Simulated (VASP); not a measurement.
# NbSiO4 (P4/mmm) in VASP: single point with PBE

Aim: the single point of NbSiO4 with PBE.

Everything below comes from runs of VASP 6.6.1. Logs are shortened: lines on timing, memory, paths and dates and some standing lists are left out, and cuts for length are marked.

**1. The cell of the first run**

Symmetry: P4/mmm, No. 123, tetragonal system. The conventional cell has a = 3.174 Å, b = 3.174 Å, c = 6.300 Å, α = 90.00°, β = 90.00°, γ = 90.00°. Within 3.3 Å of Nb (site symmetry 4/mmm) lie 8 O at 2.51 Å and 4 Nb at 3.17 Å. Si (site symmetry 4/mmm) has 6 O at 1.59 to 2.02 Å within 2.1 Å. Within 2.1 Å of O (site symmetry mmm) lie 2 Si at 1.59 Å. O (site symmetry 4mm) has 1 Si at 2.02 Å and 5 O at 2.26 to 2.57 Å and 4 Nb at 2.51 Å within 2.7 Å.

The cell was generated, and may not be a known phase.

**2. Single point, PBE, collinear spin**

File INCAR:

```
SYSTEM = NbSiO4
PREC     = Accurate       ! precision mode
ENCUT    = 520            ! plane-wave cutoff, eV
EDIFF    = 1E-6           ! SCF threshold, eV
ISMEAR   = 0              ! smearing method
SIGMA    = 0.1            ! smearing width, eV
LREAL    = .False.        ! projectors in reciprocal space
LASPH    = .True.         ! aspherical terms in the spheres
NELM     = 150            ! most SCF steps
ALGO     = Normal         ! electronic algorithm
ISIF     = 2              ! what is computed and relaxed
LWAVE    = .False.        ! write WAVECAR
LCHARG   = .False.        ! write CHGCAR
ISPIN    = 2              ! spin polarisation
MAGMOM   = 0.69 0 0 0 0 0 ! initial moments
LORBIT   = 11             ! projections on sites
LMAXMIX  = 4              ! l up to which the mixer works
GGA      = PE             ! functional
NBANDS   = 34             ! bands
```

File KPOINTS:

```
Automatic mesh
0
Gamma
  12 12 6
  0 0 0
```

File POSCAR:

```
NbSiO4
1.0
    3.1738544193      0.0000000000      0.0000000000
    0.0000000000      3.1738544193      0.0000000000
    0.0000000000      0.0000000000      6.2998089961
Nb Si O
1 1 4
Direct
    0.5000000000      0.5000000000      0.5000000000
    0.0000000000      0.0000000000      0.0000000000
    0.5000000000      0.0000000000      0.0000000000
    0.0000000000      0.5000000000      0.0000000000
    0.0000000000      0.0000000000      0.3207827464
    0.0000000000      0.0000000000      0.6792172536
```

Potentials or basis: VASP PAW PBE potentials, release 64 (Nb_sv, Si, O).

On the command line:

```
> cat potpaw_PBE.64/Nb_sv/POTCAR potpaw_PBE.64/Si/POTCAR potpaw_PBE.64/O/POTCAR > POTCAR
> mpirun -np 1 vasp_std > vasp.out
```

OUTCAR:

```text
SYSTEM = NbSiO4
   PREC = Accurate
   ENCUT = 520
   EDIFF = 1E-6
   ISMEAR = 0
   LREAL = .False.
   LASPH = .True.
   NELM = 150
   ISIF = 2
   ISPIN = 2
   LORBIT = 11
   GGA = PE

 ion  position               nearest neighbor table
   1  0.500  0.500  0.500-
   2  0.000  0.000  0.000-   3 1.59   4 1.59   4 1.59   3 1.59   5 2.02   6 2.02
   3  0.500  0.000  0.000-   2 1.59   2 1.59
   4  0.000  0.500  0.000-   2 1.59   2 1.59
   5  0.000  0.000  0.321-   2 2.02
   6  0.000  0.000  0.679-   2 2.02

  LATTYP: Found a simple tetragonal cell.
 ALAT       =     3.1738544193
 C/A-ratio  =     1.9849079900

  Lattice vectors:

 A1 = (   3.1738544193,   0.0000000000,   0.0000000000)
 A2 = (   0.0000000000,   3.1738544193,   0.0000000000)
 A3 = (   0.0000000000,   0.0000000000,   6.2998089961)

Analysis of symmetry for initial positions (statically):
=====================================================================
 Subroutine PRICEL returns:
 Original cell was already a primitive cell.

 Routine SETGRP: Setting up the symmetry group for a
 simple tetragonal supercell.

 Subroutine GETGRP returns: Found 16 space group operations
 (whereof 16 operations were pure point group operations)
 out of a pool of 16 trial point group operations.

The static configuration has the point symmetry D_4h.

Analysis of symmetry for dynamics (positions and initial velocities):
=====================================================================
 Subroutine PRICEL returns:
 Original cell was already a primitive cell.

 Routine SETGRP: Setting up the symmetry group for a
 simple tetragonal supercell.

 Subroutine GETGRP returns: Found 16 space group operations
 (whereof 16 operations were pure point group operations)
 out of a pool of 16 trial point group operations.

The dynamic configuration has the point symmetry D_4h.

Analysis of structural, dynamic, and magnetic symmetry:
=====================================================================
 Subroutine PRICEL returns:
 Original cell was already a primitive cell.

 Routine SETGRP: Setting up the symmetry group for a
 simple tetragonal supercell.

 Subroutine GETGRP returns: Found 16 space group operations
 (whereof 16 operations were pure point group operations)
 out of a pool of 16 trial point group operations.

The overall configuration has the point symmetry D_4h.

 Subroutine INISYM returns: Found 16 space group operations
 (whereof 16 operations are pure point group operations),
 and found     1 'primitive' translations

----------------------------------------------------------------------------------------

                                     Primitive cell

  volume of cell :      63.4602

  direct lattice vectors                    reciprocal lattice vectors
     3.173854419  0.000000000  0.000000000     0.315074313  0.000000000  0.000000000
     0.000000000  3.173854419  0.000000000     0.000000000  0.315074313  0.000000000
     0.000000000  0.000000000  6.299808996     0.000000000  0.000000000  0.158734971

  length of vectors
     3.173854419  3.173854419  6.299808996     0.315074313  0.315074313  0.158734971

  position of ions in fractional coordinates (direct lattice)
     0.500000000  0.500000000  0.500000000
     0.000000000  0.000000000  0.000000000
     0.500000000  0.000000000  0.000000000
     0.000000000  0.500000000  0.000000000
     0.000000000  0.000000000  0.320782746
     0.000000000  0.000000000  0.679217254

  ion indices of the primitive-cell ions
   primitive index   ion index
                 1           1
                 2           2
                 3           3
                 4           4
                 5           5
                 6           6

----------------------------------------------------------------------------------------

 KPOINTS: Automatic mesh

[... 24 lines left out ...]
  0.000000  0.000000  0.000000      1.000000
  0.083333  0.000000  0.000000      4.000000
  0.166667  0.000000  0.000000      4.000000
  0.250000  0.000000  0.000000      4.000000
  0.333333  0.000000  0.000000      4.000000
  0.416667  0.000000  0.000000      4.000000
[... 16 lines left out ...]
  0.333333  0.333333  0.000000      4.000000
  0.416667  0.333333  0.000000      8.000000
 [... further k-points ...]
   k-points           NKPTS =    112   k-points in BZ     NKDIM =    112   number of bands    NBANDS=     34
   number of dos      NEDOS =    301   number of ions     NIONS =      6
   total plane-waves  NPLWV =  27648
   dimension x,y,z NGX =    24 NGY =   24 NGZ =   48
   dimension x,y,z NGXF=    48 NGYF=   48 NGZF=   96
   ions per type =               1   1   4
   NGX,Y,Z   is equivalent  to a cutoff of  12.57, 12.57, 12.67 a.u.
   NGXF,Y,Z  is equivalent  to a cutoff of  25.14, 25.14, 25.33 a.u.
 SYSTEM =  NbSiO4
   PREC   = accura    normal or accurate (medium, high low for compatibility)
   ISTART =      0    job   : 0-new  1-cont  2-samecut
   ICHARG =      2    charge: 1-file 2-atom 10-const
   ISPIN  =      2    spin polarized calculation?
   LNONCOLLINEAR =      F non collinear calculations
   LSORBIT =      F    spin-orbit coupling
   LASPH  =      T    aspherical Exc in radial PAW
   ENCUT  =  520.0 eV  38.22 Ry    6.18 a.u.   5.90  5.90 11.71*2*pi/ulx,y,z
   NELM   =    150;   NELMIN=  2; NELMDL= -5     # of ELM steps
   EDIFF  = 0.1E-05   stopping-criterion for ELM
   LREAL  =      F    real-space projection
   EDIFFG = 0.1E-04   stopping-criterion for IOM
   NSW    =      0    number of steps for IOM
   IBRION =     -1    ionic relax: 0-MD 1-quasi-New 2-CG
   NFREE  =      0    steps in history (QN), initial steepest desc. (CG)
   ISIF   =      2    stress and relaxation
   ISYM   =      2    0-nonsym 1-usesym 2-fastsym
   POTIM  = 0.5000    time-step for ionic-motion
   TEBEG  =    0.0;   TEEND  =   0.0 temperature during run
   PSTRESS=    0.0 pullay stress
   NELECT =      41.0000    total number of electrons
   NUPDOWN=      -1.0000    fix difference up-down
   EMIN   =  10.00;   EMAX   =-10.00  energy-range for DOS
   EFERMI =   0.00;   METHOD = LEGACY
   ISMEAR =     0;   SIGMA  =   0.10  broadening in eV -4-tet -1-fermi 0-gaus
   EFERMI_NEDOS =   21; number of points for ismear=-14 and -15
   IALGO  =     38    algorithm
   IMIX   =      4    mixing-type and parameters
     AMIX     =   0.40;   BMIX     =  1.00
     AMIX_MAG =   1.60;   BMIX_MAG =  1.00
  volume/ion in A,a.u.               =      10.58        71.38
  Fermi-wavevector in a.u.,A,eV,Ry     =   1.415258  2.674450 27.251865  2.002956
  Thomas-Fermi vector in A             =   2.536715
   LORBIT       =     11    0 simple, 1 ext, 2 COOP (PROOUT), +10 PAW based schemes
   GGA     = PE    functional components
   LHFCALC =     F    Hartree Fock is set to
   AEXX    =    0.0000 exact exchange contribution
   IVDW    =     0    specifies the selected vdW correction
   LEPSILON=     F    determine dielectric tensor
   LRPA    =     F    only Hartree local field effects (RPA)
 spin polarized calculation
 Gauss-broadening in eV      SIGMA  =   0.10
  energy-cutoff  :      520.00
  volume of cell :       63.46
 maximum number of plane-waves:      1744
 NGX is ok and might be reduce to    24

 number of electron      40.9999991 magnetization       1.0822021

 Free energy of the ion-electron system (eV)
  ---------------------------------------------------
  ext. energy  EPLUGINS =         0.00000000
  ---------------------------------------------------
  free energy    TOTEN  =       -44.29635243 eV

  energy without entropy =      -44.28685679  energy(sigma->0) =      -44.29160461

 E-fermi :   6.7038     XC(G=0): -11.4171

 val. band max:        6.7027531566   @ k =   0.2500   0.2500   0.1667
 cond. band min:       6.7066957923   @ k =   0.2500   0.2500   0.3333
 fundamental gap:      0.0039426357
 Fermi energy:         6.7037913936

 spin component 1

 k-point     1 :       0.0000    0.0000    0.0000
  band No.  band energies     occupation
      1     -50.1124      1.00000
      2     -26.1499      1.00000
      3     -25.8613      1.00000
      4     -25.8613      1.00000
      5     -14.9671      1.00000
      6     -11.6362      1.00000
[... 829 lines left out ...]
     31      18.5226      0.00000
     32      20.0059      0.00000

 [... further k-points ...]

 spin component 2

 k-point     1 :       0.0000    0.0000    0.0000
  band No.  band energies     occupation
      1     -49.5513      1.00000
      2     -25.3774      1.00000
      3     -25.3774      1.00000
      4     -25.2113      1.00000
      5     -14.9108      1.00000
      6     -11.6571      1.00000
[... 829 lines left out ...]
     31      18.7864      0.00000
     32      20.1652      0.00000

 [... further k-points ...]

 [bands above 32 left out]

------------------------ aborting loop because EDIFF is reached ----------------------------------------

  FORCE on cell =-STRESS in cart. coord.  units (eV):
  Direction    XX          YY          ZZ          XY          YZ          ZX
  --------------------------------------------------------------------------------------
  -------------------------------------------------------------------------------------
  Total        0.0568769      0.0568769     -0.0558754      0.0000000      0.0000000     -0.0000000
  in kB        1.4359687      1.4359687     -1.4106854      0.0000000      0.0000000     -0.0000000
  external PRESSURE =       0.4870840 kB  Pullay stress =       0.0000000 kB

 VOLUME and BASIS-vectors are now :
 -----------------------------------------------------------------------------
  energy-cutoff  :      520.00
  volume of cell :       63.46
      direct lattice vectors                 reciprocal lattice vectors
     3.173854419  0.000000000  0.000000000     0.315074313  0.000000000  0.000000000
     0.000000000  3.173854419  0.000000000     0.000000000  0.315074313  0.000000000
     0.000000000  0.000000000  6.299808996     0.000000000  0.000000000  0.158734971

 POSITION                                       TOTAL-FORCE (eV/Angst)
 -----------------------------------------------------------------------------------
      1.58693      1.58693      3.14990        -0.000000      0.000000      0.000000
      0.00000      0.00000      0.00000        -0.000000      0.000000      0.000000
      1.58693      0.00000      0.00000        -0.000000      0.000000      0.000000
      0.00000      1.58693      0.00000        -0.000000      0.000000      0.000000
      0.00000      0.00000      2.02087         0.000000     -0.000000      0.008029
      0.00000      0.00000      4.27894         0.000000      0.000000     -0.008029
 -----------------------------------------------------------------------------------
    total drift:                                0.000000      0.000000     -0.000000

  FREE ENERGIE OF THE ION-ELECTRON SYSTEM (eV)
  ---------------------------------------------------
  free  energy   TOTEN  =       -44.2963524293 eV

  energy  without entropy=      -44.2868567917  energy(sigma->0) =      -44.29160461

 total charge

# of ion       s       p       d       tot
------------------------------------------
    1        2.101   5.958   2.114  10.172
    2        0.627   1.057   0.000   1.684
    3        1.582   3.706   0.000   5.288
    4        1.582   3.706   0.000   5.288
    5        1.571   3.340   0.000   4.911
    6        1.571   3.340   0.000   4.911
--------------------------------------------------
tot          9.033  21.107   2.114  32.254

 magnetization (x)

# of ion       s       p       d       tot
------------------------------------------
    1        0.013   0.005   0.784   0.802
    2        0.001   0.001   0.000   0.002
    3        0.001   0.043   0.000   0.044
    4        0.001   0.043   0.000   0.044
    5       -0.000  -0.024   0.000  -0.024
    6       -0.000  -0.024   0.000  -0.024
--------------------------------------------------
tot          0.015   0.045   0.784   0.844
```

It took 7 min on 1 thread of Intel Xeon 8259CL, shared host; peak memory 0.44 GiB.

Results:

| Quantity | Value |
| --- | --- |
| Free energy | -44.2964 eV |
| Pressure | 0.0 GPa |
| Largest force | 0.008 eV/Å |
| Net moment | 1.08 μB per cell |
| Site moments | Nb +0.80; Si +0.00; O +0.04, -0.02 (each value once) μB |
| Valence electrons inside the program's atomic spheres | Nb 10.17; Si 1.68; O 5.29, 4.91 (each value once) |

Forces in eV/Å, atoms in the order of the input:
```
Nb   0.000  0.000  0.000
Si   0.000  0.000  0.000
O    0.000  0.000  0.000
O    0.000  0.000  0.000
O    0.000  0.000  0.008
O    0.000  0.000 -0.008
```

Stress tensor (GPa, compression positive):
```
 0.14  0.00  0.00
 0.00  0.14  0.00
 0.00  0.00 -0.14
```
